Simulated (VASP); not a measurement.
A run of VASP 6.6.1:

INCAR

```
ALGO     = Normal         # electronic algorithm
EDIFF    = 1E-8           # SCF threshold, eV
ENCUT    = 520            # plane-wave cutoff, eV
GGA      = CA             # functional
GGA_COMPAT= False        
ISIF     = 2              # what is computed and relaxed
ISMEAR   = -1             # smearing method
LASPH    = True           # aspherical terms in the spheres
LCHARG   = False          # write CHGCAR
LEFG     = True         
LREAL    = False          # projectors in reciprocal space
LWAVE    = False          # write WAVECAR
NBANDS   = 16             # bands
NELM     = 120            # most SCF steps
PREC     = Accurate       # precision mode
SIGMA    = 0.03           # smearing width, eV
```

KPOINTS

```
k-points
0
Gamma
  10 10 10
```

POSCAR

```
SrC2
1.0
   -2.0488908708      2.0488908708      3.4066710956
    2.0488908708     -2.0488908708      3.4066710956
    2.0488908708      2.0488908708     -3.4066710956
Sr C
1 2
Direct
    0.0000000000      0.0000000000      0.0000000000
    0.4079264400      0.4079264400      0.0000000000
    0.5920735600      0.5920735600      0.0000000000
```

Potentials or basis: VASP PAW LDA potentials, release 64 (Sr_sv, C).

Command:

```sh
$ cat potpaw_LDA.64/Sr_sv/POTCAR potpaw_LDA.64/C/POTCAR > POTCAR
$ mpirun -np 1 vasp_std > vasp.out
```

Hardware: 1 thread of Intel Xeon 8481C, on a shared host.

Problem. How long does it take, and how much memory?

Solution. Run time: 96 s on 1 thread of Intel Xeon 8481C, with other jobs on the host, peak memory 0.23 GiB. Counts: scf iterations 16, k points 102.
